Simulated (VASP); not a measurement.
# HfO2 (P1) in VASP: single point with PBE

Aim: the single point of HfO2 with PBE.

Program: VASP 6.6.1. These are calculated values, not measurements. Logs are shortened: lines on timing, memory, paths and dates and some standing lists are left out, and cuts for length are marked.

### 1 The cell of the first run

The typed cell holds 18 atoms: a = 5.098 Å, b = 5.240 Å, c = 8.061 Å, α = 90.00°, β = 108.43°, γ = 90.00°.

### 2 Single point, PBE

Contents of INCAR:

```
SYSTEM = HfO2
ALGO = Normal
EDIFF = 1E-6
ENCUT = 520
GGA = PE
GGA_COMPAT = .False.
ISIF = 2
ISMEAR = -1
ISYM = -1
LASPH = .True.
LCHARG = .True.
LELF = .True.
LREAL = Auto
LVHAR = .True.
LWAVE = .False.
NBANDS = 81
NELM = 120
PREC = Accurate
SIGMA = 0.1034
```

Contents of KPOINTS:

```
explicit points
4
Reciprocal
  0.25000000   0.25000000   0.25000000 2
  0.25000000   0.25000000   0.75000000 2
  0.25000000   0.75000000   0.25000000 2
  0.25000000   0.75000000   0.75000000 2
```

Contents of POSCAR:

```
HfO2
1.0
   -3.6048407432     -3.6048407432      0.0000000000
    0.0000000000      0.0000000000      5.2399198202
   -3.6048407432      7.2096814863      0.0000000000
Hf O
6 12
Direct
    0.1670099669      0.5033122816      0.3322484270
    0.8323761151      0.5058867485      0.6634450277
    0.4984748180      0.4964033972     -0.0026246190
    0.6678444823      0.0021756058      0.3376359975
    0.3357473333     -0.0025628255      0.6663521372
   -0.0027363206     -0.0082186372      0.0005667379
    0.5018661837      0.6846320408      0.4890682998
    0.1714744268      0.6779378544      0.8395732893
    0.8309748511      0.6922382640      0.1683053547
    0.3341670509      0.7913435973      0.1757803035
   -0.0064177592      0.8229263325      0.4996548054
    0.6558330409      0.8388689428      0.8292381124
    0.3420422023      0.2946005002      0.1876558166
    0.0229752175      0.3086499518      0.5045856751
    0.6418435186      0.3107345257      0.8218619197
    0.5307270981      0.1854085622      0.5053000848
    0.1524771012      0.2107822329      0.8345140736
    0.8363555789      0.2153813491      0.1709701974
```

Potentials or basis: VASP PAW PBE potentials, release 64 (Hf_pv, O).

Command:

```
$ cat potpaw_PBE.64/Hf_pv/POTCAR potpaw_PBE.64/O/POTCAR > POTCAR
$ mpirun -np 1 vasp_std > vasp.out
```

OUTCAR:

```text
SYSTEM = HfO2
   EDIFF = 1E-6
   ENCUT = 520
   GGA = PE
   ISIF = 2
   ISMEAR = -1
   ISYM = -1
   LASPH = .True.
   LREAL = Auto
   NELM = 120
   PREC = Accurate

 ion  position               nearest neighbor table
   1  0.167  0.503  0.332-  13 2.00   7 2.01  14 2.04   9 2.06  10 2.30  18 2.33  11 2.48  16 2.55
                             2 3.59   2 3.59   6 3.60   3 3.61   3 3.62   5 3.64   4 3.64   4 3.65
   2  0.832  0.506  0.663-   7 2.05   8 2.07  15 2.10  14 2.11  17 2.35  16 2.36  11 2.42  12 2.53
                             1 3.59   1 3.59   4 3.60   3 3.61   3 3.61   5 3.62   6 3.62   4 3.63
   3  0.498  0.496  0.997-   8 1.99  15 2.03   9 2.09  13 2.21  18 2.36  17 2.37  10 2.43  12 2.53
                             2 3.61   1 3.61   2 3.61   1 3.62   6 3.63   5 3.64   5 3.65   6 3.65
   4  0.668  0.002  0.338-  16 1.96  11 1.99  10 2.10  18 2.13  13 2.30   7 2.37   9 2.43  14 2.48
                             5 3.57   5 3.59   2 3.60   6 3.62   2 3.63   6 3.63   1 3.64   1 3.65
   5  0.336  0.997  0.666-  12 1.93  11 2.05  16 2.11  17 2.18  15 2.34  14 2.36   8 2.49   7 2.49
                             4 3.57   6 3.59   4 3.59   2 3.62   6 3.63   2 3.63   1 3.64   3 3.64
   6  0.997  0.992  0.001-  12 2.01  17 2.10  10 2.12  18 2.16   9 2.39   8 2.43  13 2.49  15 2.55
                             5 3.59   1 3.60   4 3.62   2 3.62   3 3.63   5 3.63   4 3.63   3 3.65
   7  0.502  0.685  0.489-   1 2.01   2 2.05   4 2.37   5 2.49
   8  0.171  0.678  0.840-   3 1.99   2 2.07   6 2.43   5 2.49
   9  0.831  0.692  0.168-   1 2.06   3 2.09   6 2.39   4 2.43
  10  0.334  0.791  0.176-   4 2.10   6 2.12   1 2.30   3 2.43
  11  0.994  0.823  0.500-   4 1.99   5 2.05   2 2.42   1 2.48
  12  0.656  0.839  0.829-   5 1.93   6 2.01   3 2.53   2 2.53
  13  0.342  0.295  0.188-   1 2.00   3 2.21   4 2.30   6 2.49
  14  0.023  0.309  0.505-   1 2.04   2 2.11   5 2.36   4 2.48
  15  0.642  0.311  0.822-   3 2.03   2 2.10   5 2.34   6 2.55
  16  0.531  0.185  0.505-   4 1.96   5 2.11   2 2.36   1 2.55
  17  0.152  0.211  0.835-   6 2.10   5 2.18   2 2.35   3 2.37
  18  0.836  0.215  0.171-   4 2.13   6 2.16   1 2.33   3 2.36

IMPORTANT INFORMATION: All symmetrisations will be switched off!
NOSYMM: (Re-)initialisation of all symmetry stuff for point group C_1.

----------------------------------------------------------------------------------------

                                     Primitive cell

  volume of cell :     204.2763

  direct lattice vectors                    reciprocal lattice vectors
    -3.604840743 -3.604840743  0.000000000    -0.184936510 -0.092468255  0.000000000
     0.000000000  0.000000000  5.239919820     0.000000000  0.000000000  0.190842615
    -3.604840743  7.209681486  0.000000000    -0.092468255  0.092468255  0.000000000

  length of vectors
     5.098014669  5.239919820  8.060668950     0.206765304  0.190842615  0.130769860

  position of ions in fractional coordinates (direct lattice)
     0.167009967  0.503312282  0.332248427
     0.832376115  0.505886749  0.663445028
     0.498474818  0.496403397  0.997375381
     0.667844482  0.002175606  0.337635998
     0.335747333  0.997437175  0.666352137
     0.997263679  0.991781363  0.000566738
[... 10 lines left out ...]
     0.152477101  0.210782233  0.834514074
     0.836355579  0.215381349  0.170970197

  ion indices of the primitive-cell ions
   primitive index   ion index
                 1           1
                 2           2
                 3           3
                 4           4
                 5           5
                 6           6
[... 10 lines left out ...]
                17          17
                18          18

----------------------------------------------------------------------------------------

 KPOINTS: explicit points

Read explicit list of k-points.

 Found      4 k-points:

 Following reciprocal coordinates:
            Coordinates               Weight
  0.250000  0.250000  0.250000      0.250000
  0.250000  0.250000  0.750000      0.250000
  0.250000  0.750000  0.250000      0.250000
  0.250000  0.750000  0.750000      0.250000
   k-points           NKPTS =      4   k-points in BZ     NKDIM =      4   number of bands    NBANDS=     81
   number of dos      NEDOS =    301   number of ions     NIONS =     18
   total plane-waves  NPLWV =  96000
   dimension x,y,z NGX =    40 NGY =   40 NGZ =   60
   dimension x,y,z NGXF=    80 NGYF=   80 NGZF=  120
   ions per type =               6  12
   NGX,Y,Z   is equivalent  to a cutoff of  13.04, 12.69, 12.37 a.u.
   NGXF,Y,Z  is equivalent  to a cutoff of  26.09, 25.38, 24.75 a.u.
 SYSTEM =  HfO2
   PREC   = accura    normal or accurate (medium, high low for compatibility)
   ISTART =      0    job   : 0-new  1-cont  2-samecut
   ICHARG =      2    charge: 1-file 2-atom 10-const
   ISPIN  =      1    spin polarized calculation?
   LNONCOLLINEAR =      F non collinear calculations
   LSORBIT =      F    spin-orbit coupling
   LASPH  =      T    aspherical Exc in radial PAW
   ENCUT  =  520.0 eV  38.22 Ry    6.18 a.u.   9.48  9.74 14.99*2*pi/ulx,y,z
   NELM   =    120;   NELMIN=  2; NELMDL= -5     # of ELM steps
   EDIFF  = 0.1E-05   stopping-criterion for ELM
   LREAL  =      T    real-space projection
   EDIFFG = 0.1E-04   stopping-criterion for IOM
   NSW    =      0    number of steps for IOM
   IBRION =     -1    ionic relax: 0-MD 1-quasi-New 2-CG
   NFREE  =      0    steps in history (QN), initial steepest desc. (CG)
   ISIF   =      2    stress and relaxation
   ISYM   =     -1    0-nonsym 1-usesym 2-fastsym
   POTIM  = 0.5000    time-step for ionic-motion
   TEBEG  =    0.0;   TEEND  =   0.0 temperature during run
   PSTRESS=    0.0 pullay stress
   NELECT =     132.0000    total number of electrons
   NUPDOWN=      -1.0000    fix difference up-down
   EMIN   =  10.00;   EMAX   =-10.00  energy-range for DOS
   EFERMI =   0.00;   METHOD = LEGACY
   ISMEAR =    -1;   SIGMA  =   0.10  broadening in eV -4-tet -1-fermi 0-gaus
   EFERMI_NEDOS =   21; number of points for ismear=-14 and -15
   IALGO  =     38    algorithm
   IMIX   =      4    mixing-type and parameters
     AMIX     =   0.40;   BMIX     =  1.00
     AMIX_MAG =   1.60;   BMIX_MAG =  1.00
  volume/ion in A,a.u.               =      11.35        76.58
  Fermi-wavevector in a.u.,A,eV,Ry     =   1.415338  2.674601 27.254935  2.003181
  Thomas-Fermi vector in A             =   2.536787
   LORBIT       =      0    0 simple, 1 ext, 2 COOP (PROOUT), +10 PAW based schemes
   GGA     = PE    functional components
   LHFCALC =     F    Hartree Fock is set to
   AEXX    =    0.0000 exact exchange contribution
   IVDW    =     0    specifies the selected vdW correction
   LEPSILON=     F    determine dielectric tensor
   LRPA    =     F    only Hartree local field effects (RPA)
 non-spin polarized calculation
  energy-cutoff  :      520.00
  volume of cell :      204.28
 maximum number of plane-waves:      5497
 NGX is ok and might be reduce to    40
   NGX = 19   NGY = 19   NGZ = 29

 number of electron     131.9999997 magnetization

 Free energy of the ion-electron system (eV)
  ---------------------------------------------------
  ext. energy  EPLUGINS =         0.00000000
  ---------------------------------------------------
  free energy    TOTEN  =      -181.15686291 eV

  energy without entropy =     -181.15686291  energy(sigma->0) =     -181.15686291

 E-fermi :   5.5614     XC(G=0): -11.5863

 val. band max:        3.0934053033   @ k =   0.2500   0.2500   0.2500
 cond. band min:       8.1045127684   @ k =   0.2500   0.7500   0.7500
 fundamental gap:      5.0111074652
 Fermi energy:         5.5613633955

 k-point     1 :       0.2500    0.2500    0.2500
  band No.  band energies     occupation
      1     -26.4040      2.00000
      2     -26.3359      2.00000
      3     -26.2771      2.00000
      4     -26.2287      2.00000
      5     -26.1833      2.00000
      6     -26.1575      2.00000
[... 70 lines left out ...]
     77       9.2729      0.00000
     78       9.5103      0.00000

 k-point     2 :       0.2500    0.2500    0.7500
  band No.  band energies     occupation
      1     -26.4049      2.00000
      2     -26.3367      2.00000
      3     -26.2797      2.00000
      4     -26.2337      2.00000
      5     -26.1903      2.00000
      6     -26.1663      2.00000
[... 70 lines left out ...]
     77       9.2844      0.00000
     78       9.3836      0.00000

 k-point     3 :       0.2500    0.7500    0.2500
  band No.  band energies     occupation
      1     -26.4074      2.00000
      2     -26.3042      2.00000
      3     -26.2889      2.00000
      4     -26.2405      2.00000
      5     -26.1909      2.00000
      6     -26.1655      2.00000
[... 70 lines left out ...]
     77       9.3470      0.00000
     78       9.3841      0.00000

 k-point     4 :       0.2500    0.7500    0.7500
  band No.  band energies     occupation
      1     -26.4087      2.00000
      2     -26.3068      2.00000
      3     -26.2927      2.00000
      4     -26.2407      2.00000
      5     -26.1979      2.00000
      6     -26.1673      2.00000
[... 70 lines left out ...]
     77       9.3129      0.00000
     78       9.3619      0.00000
 [bands above 78 left out]

------------------------ aborting loop because EDIFF is reached ----------------------------------------

  FORCE on cell =-STRESS in cart. coord.  units (eV):
  Direction    XX          YY          ZZ          XY          YZ          ZX
  --------------------------------------------------------------------------------------
  -------------------------------------------------------------------------------------
  Total        5.3784075     -5.1558230      1.0029371     -0.0510772      1.2694480      1.8954981
  in kB       42.1838513    -40.4380794      7.8662224     -0.4006080      9.9565172     14.8667441
  external PRESSURE =       3.2039981 kB  Pullay stress =       0.0000000 kB

 VOLUME and BASIS-vectors are now :
 -----------------------------------------------------------------------------
  energy-cutoff  :      520.00
  volume of cell :      204.28
      direct lattice vectors                 reciprocal lattice vectors
    -3.604840743 -3.604840743  0.000000000    -0.184936510 -0.092468255  0.000000000
     0.000000000  0.000000000  5.239919820     0.000000000  0.000000000  0.190842615
    -3.604840743  7.209681486  0.000000000    -0.092468255  0.092468255  0.000000000

 POSITION                                       TOTAL-FORCE (eV/Angst)
 -----------------------------------------------------------------------------------
     -1.79975      1.79336      2.63732         0.872993     -0.284054     -0.311988
     -5.39220      1.78264      2.65081         0.058367     -0.597170     -1.410192
     -5.39230      5.39384      2.60111        -1.202122      1.513515     -0.981146
     -3.62460      0.02678      0.01140         1.317101     -1.203493      0.135016
     -3.61241      3.59387      5.22649         1.632165     -0.026202      2.408016
     -3.59702     -3.59089      5.19685        -1.575141      0.651590      1.068979
[... 10 lines left out ...]
     -3.55795      5.46692      1.10448        -0.345836      0.239533     -1.688857
     -3.63125     -1.78229      1.12858         0.586281     -0.729650     -1.407649
 -----------------------------------------------------------------------------------
    total drift:                               -0.000600     -0.010095     -0.004952

  FREE ENERGIE OF THE ION-ELECTRON SYSTEM (eV)
  ---------------------------------------------------
  free  energy   TOTEN  =      -181.1568629131 eV

  energy  without entropy=     -181.1568629127  energy(sigma->0) =     -181.15686291
```

Run time: 2.9 min. Hardware: 1 thread of Intel Xeon Platinum 8488C (Sapphire Rapids), shared host; peak memory 0.3 GiB.

Results:

```yaml
Free_energy: -181.1569 eV
Pressure: 0.3 GPa
Largest_force: 2.909 eV/Å
Band_gap_on_the_k_mesh: 5.01 eV
```

Forces in eV/Å, atoms in the order of the input:
```
Hf   0.873 -0.284 -0.312
Hf   0.058 -0.597 -1.410
Hf  -1.202  1.514 -0.981
Hf   1.317 -1.203  0.135
Hf   1.632 -0.026  2.408
Hf  -1.575  0.652  1.069
O   -1.118  0.985  0.664
O    1.130  0.149  1.871
O    0.557 -0.595  0.861
O    1.084 -0.621  0.738
O   -1.285  0.163 -1.257
O   -1.620 -0.118 -2.334
O    0.684 -1.952 -0.078
O   -0.165  0.685  0.519
O   -0.372 -0.002  1.013
O   -0.239  1.742  0.191
O   -0.346  0.240 -1.689
O    0.586 -0.730 -1.408
```

Caveat: the stress differs along the axes, from -4 to 4 GPa; the atoms stand as in a frame of molecular dynamics; spin-orbit coupling is left out, which moves the levels of the heavy elements; a shifted mesh leaves out Γ, where band edges can lie; forces of over 1 eV/Å act on the atoms, so gaps and moduli don't describe the material at rest. A k mesh can miss the band edges.
